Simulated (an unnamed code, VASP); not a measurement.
Two plane-wave programs on MoS2

Contents of INCAR:

```
ALGO     = Normal         # electronic algorithm
DIPOL    = 0.5 0.5 0.583
EDIFF    = 1E-6           # SCF threshold, eV
ENCUT    = 400            # plane-wave cutoff, eV
GGA      = PS             # functional
GGA_COMPAT= False        
IDIPOL   = 3            
ISIF     = 2              # what is computed and relaxed
ISMEAR   = 0              # smearing method
IVDW     = 13             # dispersion correction
LASPH    = True           # aspherical terms in the spheres
LCHARG   = True           # write CHGCAR
LDIPOL   = True         
LELF     = True           # ELF
LREAL    = False          # projectors in reciprocal space
LVACPOTAV= True         
LVHAR    = True         
LWAVE    = False          # write WAVECAR
NBANDS   = 49             # bands
NELM     = 120            # most SCF steps
NELMDL   = -8           
PREC     = Accurate       # precision mode
SIGMA    = 0.04           # smearing width, eV
```

Contents of KPOINTS:

```
k-points
0
Gamma
  9 9 1
```

File POSCAR:

```
MoS2
1.0
    0.0000000284      5.4129525108      0.0000000000
   -4.6877543980     -2.7064762308      0.0000000000
    0.0000000000      0.0000000000     32.3597298717
S Mo
6 3
Direct
    0.8333333333      0.1666666667      0.5325860131
    0.5000000000      0.5000000000      0.5327331592
    0.1666666667      0.8333333333      0.5376730377
    0.8333333333      0.1666666667      0.6319878276
    0.5000000000      0.5000000000      0.6321253383
    0.1666666667      0.8333333333      0.6320261368
    0.1674129854      0.4990955855      0.5840818705
    0.8316826001      0.8325870146      0.5840818705
    0.5009044145      0.1683173999      0.5840818705
```

Input for the unnamed code:

```yaml
crystal:
  lattice:
    - [2.84e-08, 5.4129525108, 0.0]
    - [-4.687754398, -2.7064762308, 0.0]
    - [0.0, 0.0, 32.3597298717]
  atoms:
    - { symbol: S, position: [0.8333333333, 0.1666666667, 0.5325860131] }
    - { symbol: S, position: [0.5, 0.5, 0.5327331592] }
    - { symbol: S, position: [0.1666666667, 0.8333333333, 0.5376730377] }
    - { symbol: Mo, position: [0.1674129854, 0.4990955855, 0.5840818705] }
    - { symbol: Mo, position: [0.8316826001, 0.8325870146, 0.5840818705] }
    - { symbol: Mo, position: [0.5009044145, 0.1683173999, 0.5840818705] }
    - { symbol: S, position: [0.8333333333, 0.1666666667, 0.6319878276] }
    - { symbol: S, position: [0.5, 0.5, 0.6321253383] }
    - { symbol: S, position: [0.1666666667, 0.8333333333, 0.6320261368] }
basis:
  ecutwfc: 420
kpoints:
  mp_grid: { grid: [9, 9, 1] }
hamiltonian:
  xc: pbesol
  dispersion: d4
  pseudopotentials: { kind: paw, paw: { folder: soft_1 } }
scf:
  occupations: { method: gaussian, width: 0.04 }
  n_extra_bands: 9
  max_iter: 160
output:
  forces: true
  eigenvalues: true
  write_density: true
  write_potential: true
  elf: true
  volumetric_format: npy
efield:
  axis: 3
  dipole_correction: true
```

Alike in both runs: task single point; functional PBEsol; dispersion D4; k mesh 9 × 9 × 1; occupations gaussian, width 0.04 eV; no spin polarisation.

|  | VASP | unnamed code |
| --- | --- | --- |
| version | VASP 6.6.1 | unnamed code |
| potentials or method | VASP PAW PBE potentials, release 64 (S, Mo_sv), cutoff 400 eV | scalar-relativistic, plane waves, PAW |
| valence electrons in the cell | 78 | 78 |

```csv
,VASP,unnamed code,unnamed code less VASP
gap on the k mesh at the Fermi level (eV),1.87,1.87,-0.003
least direct gap on the mesh (eV),1.89,1.89,-0.005
rms of the force components (eV/Å),0.503,0.504,+0.0009
```

VASP's potentials were made for PBE, not for PBEsol, and the unnamed code warns of the same on its side.

Cost of the runs:

- unnamed code: 27 s of wall time on 2 threads of an AMD EPYC 7R13 (Zen 3), started by `dft run input.yaml --threads 2 --pin off --max-ram 22528MiB --backend cpu --events-out ev --progress --plain --runs-dir out`.

Each run was timed once on a shared host, so it is rough. A run may also have computed things that aren't shown. The unnamed code was a development build. These times show the scale of the cost.
